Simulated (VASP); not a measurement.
# MnHg (Pm-3m) in VASP: a series of runs

MnHg is run at these levels: PBE; tasks: single point.

Everything below comes from runs of VASP 6.6.1. Logs are shortened: lines on timing, memory, paths and dates and some standing lists are left out, and cuts for length are marked.

## Step 1: The cell of the first run

Symmetry: Pm-3m, No. 221, cubic system. The conventional cell has a = 3.147 Å, b = 3.147 Å, c = 3.147 Å, α = 90.00°, β = 90.00°, γ = 90.00°. Within 3.6 Å of Mn (site symmetry m-3m) lie 8 Hg at 2.73 Å and 6 Mn at 3.15 Å. Within 3.6 Å of Hg (site symmetry m-3m) lie 8 Mn at 2.73 Å and 6 Hg at 3.15 Å.

## Step 2: Single point, PBE

Contents of INCAR:

```
PREC = Accurate
ENCUT = 500
EDIFF = 1E-6
ISMEAR = 0
SIGMA = 0.1
LREAL = False
LASPH = True
NELM = 120
ALGO = Normal
ISIF = 2
LWAVE = False
LCHARG = False
GGA = PE
NBANDS = 20
GGA_COMPAT = False
```

Contents of KPOINTS:

```
regular mesh
0
Gamma
  12 12 12
```

Contents of POSCAR:

```
MnHg
1.0
    3.1469439317      0.0000000000      0.0000000000
    0.0000000000      3.1469439317      0.0000000000
    0.0000000000      0.0000000000      3.1469439317
Mn Hg
1 1
Direct
    0.5000000000      0.5000000000      0.5000000000
    0.0000000000      0.0000000000      0.0000000000
```

Potentials or basis: VASP PAW PBE potentials, release 64 (Mn_pv, Hg).

On the command line:

```bash
$ cat potpaw_PBE.64/Mn_pv/POTCAR potpaw_PBE.64/Hg/POTCAR > POTCAR
$ mpirun -np 1 vasp_std > vasp.out
```

OUTCAR:

```text
PREC = Accurate
   ENCUT = 500
   EDIFF = 1E-6
   ISMEAR = 0
   LREAL = False
   LASPH = True
   NELM = 120
   ISIF = 2
   GGA = PE

 ion  position               nearest neighbor table
   1  0.500  0.500  0.500-   2 2.73   2 2.73   2 2.73   2 2.73   2 2.73   2 2.73   2 2.73   2 2.73

   2  0.000  0.000  0.000-   1 2.73   1 2.73   1 2.73   1 2.73   1 2.73   1 2.73   1 2.73   1 2.73

  LATTYP: Found a simple cubic cell.
 ALAT       =     3.1469439317

  Lattice vectors:

 A1 = (   3.1469439317,   0.0000000000,   0.0000000000)
 A2 = (   0.0000000000,   3.1469439317,   0.0000000000)
 A3 = (   0.0000000000,   0.0000000000,   3.1469439317)

Analysis of symmetry for initial positions (statically):
=====================================================================
 Subroutine PRICEL returns:
 Original cell was already a primitive cell.

 Routine SETGRP: Setting up the symmetry group for a
 simple cubic supercell.

 Subroutine GETGRP returns: Found 48 space group operations
 (whereof 48 operations were pure point group operations)
 out of a pool of 48 trial point group operations.

The static configuration has the point symmetry O_h .

Analysis of symmetry for dynamics (positions and initial velocities):
=====================================================================
 Subroutine PRICEL returns:
 Original cell was already a primitive cell.

 Routine SETGRP: Setting up the symmetry group for a
 simple cubic supercell.

 Subroutine GETGRP returns: Found 48 space group operations
 (whereof 48 operations were pure point group operations)
 out of a pool of 48 trial point group operations.

The dynamic configuration has the point symmetry O_h .

 Subroutine INISYM returns: Found 48 space group operations
 (whereof 48 operations are pure point group operations),
 and found     1 'primitive' translations

----------------------------------------------------------------------------------------

                                     Primitive cell

  volume of cell :      31.1650

  direct lattice vectors                    reciprocal lattice vectors
     3.146943932  0.000000000  0.000000000     0.317768610  0.000000000  0.000000000
     0.000000000  3.146943932  0.000000000     0.000000000  0.317768610  0.000000000
     0.000000000  0.000000000  3.146943932     0.000000000  0.000000000  0.317768610

  length of vectors
     3.146943932  3.146943932  3.146943932     0.317768610  0.317768610  0.317768610

  position of ions in fractional coordinates (direct lattice)
     0.500000000  0.500000000  0.500000000
     0.000000000  0.000000000  0.000000000

  ion indices of the primitive-cell ions
   primitive index   ion index
                 1           1
                 2           2

----------------------------------------------------------------------------------------

 KPOINTS: regular mesh

Automatic generation of k-mesh.
 Grid dimensions read from file:
 generate k-points for:   12   12   12

 Generating k-lattice:

  Cartesian coordinates                     Fractional coordinates (reciprocal lattice)
     0.026480718  0.000000000  0.000000000     0.083333333  0.000000000  0.000000000
     0.000000000  0.026480718  0.000000000     0.000000000  0.083333333  0.000000000
     0.000000000  0.000000000  0.026480718     0.000000000  0.000000000  0.083333333

  Length of vectors
     0.026480718  0.026480718  0.026480718

  Shift w.r.t. Gamma in fractional coordinates (k-lattice)
     0.000000000  0.000000000  0.000000000

 Subroutine IBZKPT returns following result:
 ===========================================

 Found     84 irreducible k-points:

 Following reciprocal coordinates:
            Coordinates               Weight
  0.000000  0.000000  0.000000      1.000000
  0.083333  0.000000  0.000000      6.000000
  0.166667  0.000000  0.000000      6.000000
  0.250000  0.000000  0.000000      6.000000
  0.333333  0.000000  0.000000      6.000000
  0.416667  0.000000  0.000000      6.000000
[... 16 lines left out ...]
  0.333333  0.333333  0.000000     12.000000
  0.416667  0.333333  0.000000     24.000000
 [... further k-points ...]
   k-points           NKPTS =     84   k-points in BZ     NKDIM =     84   number of bands    NBANDS=     20
   number of dos      NEDOS =    301   number of ions     NIONS =      2
   total plane-waves  NPLWV =  13824
   dimension x,y,z NGX =    24 NGY =   24 NGZ =   24
   dimension x,y,z NGXF=    48 NGYF=   48 NGZF=   48
   ions per type =               1   1
   NGX,Y,Z   is equivalent  to a cutoff of  12.68, 12.68, 12.68 a.u.
   NGXF,Y,Z  is equivalent  to a cutoff of  25.36, 25.36, 25.36 a.u.
 SYSTEM =  unknown system
   PREC   = accura    normal or accurate (medium, high low for compatibility)
   ISTART =      0    job   : 0-new  1-cont  2-samecut
   ICHARG =      2    charge: 1-file 2-atom 10-const
   ISPIN  =      1    spin polarized calculation?
   LNONCOLLINEAR =      F non collinear calculations
   LSORBIT =      F    spin-orbit coupling
   LASPH  =      T    aspherical Exc in radial PAW
   ENCUT  =  500.0 eV  36.75 Ry    6.06 a.u.   5.74  5.74  5.74*2*pi/ulx,y,z
   NELM   =    120;   NELMIN=  2; NELMDL= -5     # of ELM steps
   EDIFF  = 0.1E-05   stopping-criterion for ELM
   LREAL  =      F    real-space projection
   EDIFFG = 0.1E-04   stopping-criterion for IOM
   NSW    =      0    number of steps for IOM
   IBRION =     -1    ionic relax: 0-MD 1-quasi-New 2-CG
   NFREE  =      0    steps in history (QN), initial steepest desc. (CG)
   ISIF   =      2    stress and relaxation
   ISYM   =      2    0-nonsym 1-usesym 2-fastsym
   POTIM  = 0.5000    time-step for ionic-motion
   TEBEG  =    0.0;   TEEND  =   0.0 temperature during run
   PSTRESS=    0.0 pullay stress
   NELECT =      25.0000    total number of electrons
   NUPDOWN=      -1.0000    fix difference up-down
   EMIN   =  10.00;   EMAX   =-10.00  energy-range for DOS
   EFERMI =   0.00;   METHOD = LEGACY
   ISMEAR =     0;   SIGMA  =   0.10  broadening in eV -4-tet -1-fermi 0-gaus
   EFERMI_NEDOS =   21; number of points for ismear=-14 and -15
   IALGO  =     38    algorithm
   IMIX   =      4    mixing-type and parameters
     AMIX     =   0.40;   BMIX     =  1.00
     AMIX_MAG =   1.60;   BMIX_MAG =  1.00
  volume/ion in A,a.u.               =      15.58       105.16
  Fermi-wavevector in a.u.,A,eV,Ry     =   1.521128  2.874516 31.481584  2.313831
  Thomas-Fermi vector in A             =   2.629885
   LORBIT       =      0    0 simple, 1 ext, 2 COOP (PROOUT), +10 PAW based schemes
   GGA     = PE    functional components
   LHFCALC =     F    Hartree Fock is set to
   AEXX    =    0.0000 exact exchange contribution
   IVDW    =     0    specifies the selected vdW correction
   LEPSILON=     F    determine dielectric tensor
   LRPA    =     F    only Hartree local field effects (RPA)
 non-spin polarized calculation
 Gauss-broadening in eV      SIGMA  =   0.10
  energy-cutoff  :      500.00
  volume of cell :       31.16
 maximum number of plane-waves:       840
 NGX is ok and might be reduce to    24
   NGX = 11   NGY = 11   NGZ = 11

 number of electron      24.9999975 magnetization

 Free energy of the ion-electron system (eV)
  ---------------------------------------------------
  ext. energy  EPLUGINS =         0.00000000
  ---------------------------------------------------
  free energy    TOTEN  =        -7.29815823 eV

  energy without entropy =       -7.28028241  energy(sigma->0) =       -7.28922032

 E-fermi :   6.3554     XC(G=0): -12.6035

 val. band max:        6.3440497450   @ k =   0.1667   0.0000   0.0000
 cond. band min:       6.3599729143   @ k =   0.2500   0.1667   0.1667
 fundamental gap:      0.0159231693
 Fermi energy:         6.3553659132

 k-point     1 :       0.0000    0.0000    0.0000
  band No.  band energies     occupation
      1     -41.3416      2.00000
      2     -41.3416      2.00000
      3     -41.3416      2.00000
      4      -3.6598      2.00000
      5      -2.1850      2.00000
      6      -2.1850      2.00000
[... 12 lines left out ...]
     19      20.0512      0.00000
     20      20.0512      0.00000

 k-point     2 :       0.0833    0.0000    0.0000
  band No.  band energies     occupation
      1     -41.3441      2.00000
      2     -41.3416      2.00000
      3     -41.3416      2.00000
      4      -3.5367      2.00000
      5      -2.1625      2.00000
      6      -2.1180      2.00000
[... 12 lines left out ...]
     19      20.0485      0.00000
     20      20.6340      0.00000

 k-point     3 :       0.1667    0.0000    0.0000
  band No.  band energies     occupation
      1     -41.3507      2.00000
      2     -41.3412      2.00000
      3     -41.3412      2.00000
      4      -3.1944      2.00000
      5      -2.1000      2.00000
      6      -1.9040      2.00000
[... 12 lines left out ...]
     19      20.0416      0.00000
     20      22.5825      0.00000

 k-point     4 :       0.2500    0.0000    0.0000
  band No.  band energies     occupation
      1     -41.3596      2.00000
      2     -41.3408      2.00000
      3     -41.3408      2.00000
      4      -2.7389      2.00000
      5      -2.0118      2.00000
      6      -1.4782      2.00000
[... 12 lines left out ...]
     19      20.0325      0.00000
     20      23.1420      0.00000

 k-point     5 :       0.3333    0.0000    0.0000
  band No.  band energies     occupation
      1     -41.3685      2.00000
      2     -41.3403      2.00000
      3     -41.3403      2.00000
      4      -2.3521      2.00000
      5      -1.9202      2.00000
      6      -0.9190      2.00000
[... 12 lines left out ...]
     19      20.0239      0.00000
     20      22.5438      0.00000

 k-point     6 :       0.4167    0.0000    0.0000
  band No.  band energies     occupation
      1     -41.3750      2.00000
      2     -41.3399      2.00000
      3     -41.3399      2.00000
      4      -2.1250      2.00000
      5      -1.8508      2.00000
      6      -0.9978      2.00000
[... 12 lines left out ...]
     19      20.0181      0.00000
     20      21.3248      0.00000

 k-point     7 :       0.5000    0.0000    0.0000
  band No.  band energies     occupation
      1     -41.3774      2.00000
      2     -41.3398      2.00000
      3     -41.3398      2.00000
      4      -2.0511      2.00000
      5      -1.8248      2.00000
      6      -1.0263      2.00000
[... 12 lines left out ...]
     19      20.0162      0.00000
     20      20.3860      0.00000
[... 277 lines left out ...]
 k-point    20 :       0.3333    0.2500    0.0000
  band No.  band energies     occupation
      1     -41.3664      2.00000
      2     -41.3569      2.00000
      3     -41.3388      2.00000
      4      -2.0474      2.00000
      5      -1.6936      2.00000
      6      -1.0410      2.00000
[... 12 lines left out ...]
     19      19.8301      0.00000
     20      21.5649      0.00000

 k-point    21 :       0.4167    0.2500    0.0000
  band No.  band energies     occupation
      1     -41.3726      2.00000
      2     -41.3563      2.00000
      3     -41.3383      2.00000
      4      -1.9617      2.00000
      5      -1.7766      2.00000
      6      -1.0806      2.00000
[... 12 lines left out ...]
     19      19.9204      0.00000
     20      20.8581      0.00000

 k-point    22 :       0.5000    0.2500    0.0000
  band No.  band energies     occupation
      1     -41.3749      2.00000
      2     -41.3561      2.00000
      3     -41.3382      2.00000
      4      -1.9221      2.00000
      5      -1.8201      2.00000
      6      -1.1139      2.00000
[... 12 lines left out ...]
     19      20.0752      0.00000
     20      20.4826      0.00000

 k-point    23 :       0.3333    0.3333    0.0000
  band No.  band energies     occupation
      1     -41.3659      2.00000
      2     -41.3648      2.00000
      3     -41.3381      2.00000
      4      -2.0196      2.00000
      5      -1.8604      2.00000
      6      -1.0472      2.00000
[... 12 lines left out ...]
     19      19.7734      0.00000
     20      20.9978      0.00000

 k-point    24 :       0.4167    0.3333    0.0000
  band No.  band energies     occupation
      1     -41.3714      2.00000
      2     -41.3645      2.00000
      3     -41.3375      2.00000
      4      -2.0644      2.00000
      5      -1.9202      2.00000
      6      -1.1222      2.00000
[... 12 lines left out ...]
     19      19.8171      0.00000
     20      20.4609      0.00000

 [... further k-points ...]
[... 5 lines left out ...]
  --------------------------------------------------------------------------------------
  -------------------------------------------------------------------------------------
  Total        0.2401814      0.2401814      0.2401814     -0.0000000      0.0000000      0.0000000
  in kB       12.3476112     12.3476112     12.3476112     -0.0000000      0.0000000      0.0000000
  external PRESSURE =      12.3476112 kB  Pullay stress =       0.0000000 kB

 VOLUME and BASIS-vectors are now :
 -----------------------------------------------------------------------------
  energy-cutoff  :      500.00
  volume of cell :       31.16
      direct lattice vectors                 reciprocal lattice vectors
     3.146943932  0.000000000  0.000000000     0.317768610  0.000000000  0.000000000
     0.000000000  3.146943932  0.000000000     0.000000000  0.317768610  0.000000000
     0.000000000  0.000000000  3.146943932     0.000000000  0.000000000  0.317768610

 POSITION                                       TOTAL-FORCE (eV/Angst)
 -----------------------------------------------------------------------------------
      1.57347      1.57347      1.57347         0.000000      0.000000      0.000000
      0.00000      0.00000      0.00000         0.000000      0.000000      0.000000
 -----------------------------------------------------------------------------------
    total drift:                                0.000000      0.000000     -0.000000

  FREE ENERGIE OF THE ION-ELECTRON SYSTEM (eV)
  ---------------------------------------------------
  free  energy   TOTEN  =        -7.2981582281 eV

  energy  without entropy=       -7.2802824104  energy(sigma->0) =       -7.28922032
```

It took 14 s on 1 thread of Intel Xeon 6975P-C (Granite Rapids), shared host; peak memory 0.17 GiB.

What came out:

```
Free energy            : -7.2982 eV
Pressure               : 1.2 GPa
Band gap on the k mesh : zero (an odd number of electrons rules out a gap without spin polarisation)
```

Levels at points of the mesh, in eV from the Fermi level:
```tsv
k point	band 9	band 10	band 11	band 12	band 13	band 14	band 15	band 16	band 17	band 18
(0.00, 0.00, 0.00)	-6.94	-0.86	-0.86	0.33	0.33	0.33	6.32	6.32	6.32	12.04
(0.50, 0.00, 0.00)	-4.79	-4.48	-1.42	-0.75	-0.75	0.04	0.91	12.34	12.34	13.28
(0.50, 0.50, 0.00)	-3.43	-1.19	-1.19	-0.55	0.27	0.27	0.55	3.10	5.41	13.43
(0.50, 0.50, 0.50)	-2.43	-2.43	-2.43	0.58	0.58	1.81	6.02	6.02	6.02	6.77
```

Caveat: spin-orbit coupling is left out, which moves the levels of the heavy elements; the run has no spin polarisation.

(Part 1 of 2 ends here.)
